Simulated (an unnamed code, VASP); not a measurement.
## One calculation of Mg, two programs

```xyz
1
Lattice="3.0938 0.0000 0.0000 -1.5469 2.6793 0.0000 0.0000 0.0000 3.0928" Properties=species:S:1:pos:R:3 pbc="T T T"
Mg    0.0000    0.0000    1.5464
```

Alike in both runs: functional PBE; k mesh 12 × 12 × 12; occupations gaussian, width 0.1 eV; no spin polarisation.

The unnamed code relaxed the structure, and its values are those at the end. VASP's run is a single point on that final structure, the one shown.

|  | VASP | unnamed code |
| --- | --- | --- |
| version | VASP 6.6.1 | unnamed code |
| potentials or method | VASP PAW PBE potentials, release 64 (Mg) | scalar-relativistic, plane waves, PAW |
| plane-wave cutoff (eV) | 600 | 420 |
| valence electrons in the cell | 2 | 10 |

VASP gave:

```
gap on the k mesh at the Fermi level (eV) : none
pressure (GPa)                            : -0.1
```

Estimate the unnamed code's values.

gap on the k mesh at the Fermi level (eV): none; pressure (GPa): 0.0.

A gap of «none» marks a metal or a gap that the smearing closes. With one functional, cell and mesh, what is left measures potentials, basis and numerics. VASP's potentials hold 2 valence electrons a cell and the unnamed code's 10, so a difference there can come from the potentials and not from the codes.

Run times:

|  | unnamed code | VASP |
| --- | --- | --- |
| wall time | 3 s | not given |
| run on | 2 threads | 1 core |
| processor | Intel Xeon Platinum 8488C (Sapphire Rapids) | Intel Xeon 8259CL |
| launch command | `dft run input.yaml --threads 2 --pin off --max-ram 5120MiB --backend cpu --events-out ev --progress --plain --runs-dir out` | `mpirun -np 1 vasp_std > vasp.out` |

Each run was timed once on a host shared with other jobs, which can slow it. The unnamed code's time covers its whole relaxation, of 4 steps. The unnamed code was a development build.
